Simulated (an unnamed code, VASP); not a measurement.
Two plane-wave programs on WS2

The input INCAR:

```
SYSTEM = WS2
PREC = Accurate
ENCUT = 400
EDIFF = 1E-6
ISMEAR = 0
SIGMA = 0.04
LREAL = .False.
LASPH = .True.
NELM = 120
ALGO = Normal
ISIF = 2
LWAVE = .False.
LCHARG = .False.
LDIPOL = .True.
IDIPOL = 3
DIPOL = 0.5 0.5 0.605
GGA = PS
NBANDS = 20
GGA_COMPAT = .False.
NELMDL = -8
```

Contents of KPOINTS:

```
Automatic mesh
0
Gamma
  12 12 1
  0 0 0
```

POSCAR

```
WS2
1.0
    3.1458461128      0.0000000000      0.0000000000
   -1.5729230564      2.7243826501      0.0000000000
    0.0000000000      0.0000000000     25.3284903969
S W
2 1
Direct
    0.3333333333      0.6666666667      0.5399103423
    0.3333333333      0.6666666667      0.6676523803
    0.6666666667      0.3333333333      0.6065649219
```

Input for the unnamed code:

```yaml
crystal:
  lattice:
    - [3.1458461128, 0.0, 0.0]
    - [-1.5729230564, 2.7243826501, 0.0]
    - [0.0, 0.0, 25.3284903969]
  atoms:
    - { symbol: S, position: [0.3333333333, 0.6666666667, 0.5399103423] }
    - { symbol: W, position: [0.6666666667, 0.3333333333, 0.6065649219] }
    - { symbol: S, position: [0.3333333333, 0.6666666667, 0.6676523803] }
basis:
  ecutwfc: 420
kpoints:
  mp_grid: { grid: [12, 12, 1] }
hamiltonian:
  xc: pbesol
  pseudopotentials: { kind: paw, paw: { folder: soft_1 } }
scf:
  occupations: { method: gaussian, width: 0.04 }
  n_extra_bands: 7
  max_iter: 160
output:
  forces: true
  eigenvalues: true
  write_density: true
  write_potential: true
  elf: true
  volumetric_format: npy
efield:
  axis: 3
  dipole_correction: true
```

Alike in both runs: task single point; functional PBEsol; k mesh 12 × 12 × 1; occupations gaussian, width 0.04 eV; no spin polarisation.

```csv
,VASP,unnamed code
version,VASP 6.6.1,unnamed code
potentials or method,"VASP PAW PBE potentials, release 64 (S, W_sv), cutoff 400 eV","scalar-relativistic, plane waves, PAW"
valence electrons in the cell,26,26
```

|  | VASP | unnamed code | unnamed code less VASP |
| --- | --- | --- | --- |
| gap on the k mesh at the Fermi level (eV) | 1.79 | 1.79 | -0.001 |
| least direct gap on the mesh (eV) | 2.07 | 2.06 | -0.003 |
| rms of the force components (eV/Å) | 0.949 | 0.951 | +0.0028 |

VASP's potentials were made for PBE, not for PBEsol, and the unnamed code warns of the same on its side. The functional is the same, so the differences come from potentials, cutoffs and numerics. The unnamed code's warnings: xc potential rough in thin density.

Neither program's run includes spin-orbit coupling.

Time and hardware:

|  | unnamed code | VASP |
| --- | --- | --- |
| wall time | 1.9 s | not given |
| run on | 4 threads | 1 core |
| processor | Intel Xeon 6975P-C (Granite Rapids) | Intel Xeon 6975P-C (Granite Rapids) |
| launch command | `dft run input.yaml --threads 4 --pin off --max-ram 10240MiB --backend cpu --events-out ev --progress --plain --runs-dir out` | `mpirun -np 1 vasp_std > vasp.out` |

Each run was timed once on a host shared with other jobs, which can slow it. A run may also have computed things that aren't shown. The unnamed code was a development build. These times show the scale of the cost.
